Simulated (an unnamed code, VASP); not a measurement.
## Two plane-wave programs on Bi

Contents of INCAR:

```
  PREC = Accurate
  ENCUT = 500
  EDIFF = 1E-7
  ISMEAR = -1
  SIGMA = 0.15
  LREAL = F
  LASPH = T
  NELM = 120
  ALGO = Normal
  ISIF = 3
  LWAVE = F
  LCHARG = F
  GGA = PE
  IBRION = 2
  NSW = 80
  EDIFFG = -0.001
  GGA_COMPAT = F
  NELMIN = 4
```

Contents of KPOINTS:

```
Automatic mesh
0
Gamma
  18 18 8
```

POSCAR

```
Bi
1.0
    3.4343206566      0.0000000000      0.0000000000
   -1.7171603283      2.9742089333      0.0000000000
    0.0000000000      0.0000000000      6.6090636942
Bi
2
Direct
    0.0000000000      0.0000000000      0.2501956405
    0.0000000000      0.0000000000      0.7498043595
```

Input for the unnamed code:

```yaml
crystal:
  lattice:
    - [3.4343206566, 0.0, 0.0]
    - [-1.7171603283, 2.9742089333, 0.0]
    - [0.0, 0.0, 6.6090636942]
  atoms:
    - { symbol: Bi, position: [0.0, 0.0, 0.2501956405] }
    - { symbol: Bi, position: [0.0, 0.0, 0.7498043595] }
basis:
  ecutwfc: 420
kpoints:
  mp_grid: { grid: [18, 18, 8] }
hamiltonian:
  xc: pbe
scf:
  occupations: { method: fermi_dirac, width: 0.15 }
output:
  forces: true
  stress: true
  eigenvalues: true
relax:
  adjacent_minimum: "off"
  f_tol: 0.001
  max_steps: 60
  cell: { stress_tol: 0.01 }
```

Alike in both runs: task relaxation of cell and atoms; functional PBE; k mesh 18 × 18 × 8; occupations fermi-dirac, width 0.15 eV; no spin polarisation.

|  | VASP | unnamed code |
| --- | --- | --- |
| version | VASP 6.6.1 | unnamed code |
| potentials or method | VASP PAW PBE potentials, release 64 (Bi_d) | scalar-relativistic, plane waves, PAW |
| plane-wave cutoff (eV) | 500 | 420 |
| valence electrons in the cell | 30 | 30 |

|  | VASP | unnamed code | unnamed code less VASP |
| --- | --- | --- | --- |
| gap on the k mesh at the Fermi level, each at its own relaxed structure (eV) | none | none | - |
| relaxed volume (Å³/atom) | 33.75 | 33.79 | +0.034 |
| relaxed length of the cell vector where the two differ most in proportion (Å) | 3.437 | 3.438 | +0.0012 |

A gap of «none» marks a metal or a gap that the smearing closes.

Spin-orbit coupling is off throughout.

Run times:

- unnamed code: 89 s of wall time on 1 thread of an Intel Xeon at 2.5 GHz (Skylake/Cascade Lake), started by `dft run input.yaml --threads 1 --pin off --max-ram 2560MiB --backend cpu --events-out ev --progress --plain --runs-dir out`.

Each time is that of a single run on a shared host, so it is rough. The unnamed code's time covers its whole relaxation, of 4 steps. The unnamed code was a development build. These times show the scale of the cost.
